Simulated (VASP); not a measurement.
Runs of VASP 6.6.1 on TlAgS2. It takes space group P3m1 (No. 156, trigonal). Conventional cell: a = 4.193 Å, b = 4.193 Å, c = 6.810 Å, α = 90.00°, β = 90.00°, γ = 120.00°. Ag (site symmetry 3m) has 4 S at 2.49 to 2.63 Å within 3.3 Å. Within 3.3 Å of Tl (site symmetry 3m) lie 4 S at 2.49 to 2.66 Å. S (site symmetry 3m) has 1 Ag at 2.63 Å and 3 Tl at 2.66 Å within 3.5 Å. S (site symmetry 3m) has 1 Tl at 2.49 Å and 3 Ag at 2.49 Å within 3.3 Å. 

```csv
level,spin,k mesh,cutoff (eV),smearing,gap on the mesh (eV),pressure (GPa),largest force (eV/Å)
PBE,"collinear, zero start",6 × 6 × 4,500,fermi-dirac 0.02 eV,none,1.5,0.18
r2SCAN,off,6 × 6 × 4,550,fermi-dirac 0.02 eV,none,-0.1,0.02
PBE,off,2 × 2 × 2,500,fermi-dirac 0.02 eV,none,(a),0.26
PBE,off,6 × 6 × 4,500,fermi-dirac 0.02 eV,none,1.5,0.18
PBE,off,6 × 6 × 4,500,gaussian 0.05 eV,none,1.5,0.18
```

Alike in all rows: task single point; potentials or basis VASP PAW PBE potentials, release 64 (Ag, Tl_d, S); cell as given.

Problem. Estimate the missing entries.

Solution. (a) 3.0.

Caveats: some runs use coarse meshes; spin-orbit coupling is left out, which moves the levels of the heavy elements; the PAW data sets were made with another functional, which shifts forces and pressure a little (at least some runs).

A k mesh can miss the band edges, and the runs leave out spin-orbit coupling on Ag, Tl.

A gap of «none» marks levels without a gap at the run's occupations.

Wall-clock times with 4 atoms in the input: PBE single point (4 runs), 24 s to 1.8 min each; r2SCAN single point, 90 s. They ran on one MPI rank of Intel Xeon (Emerald Rapids) or Intel Xeon 8481C. Launch command: `mpirun -np 1 vasp_std > vasp.out`. The times give a sense of scale, and aren't a controlled comparison. The hosts were shared with other jobs.
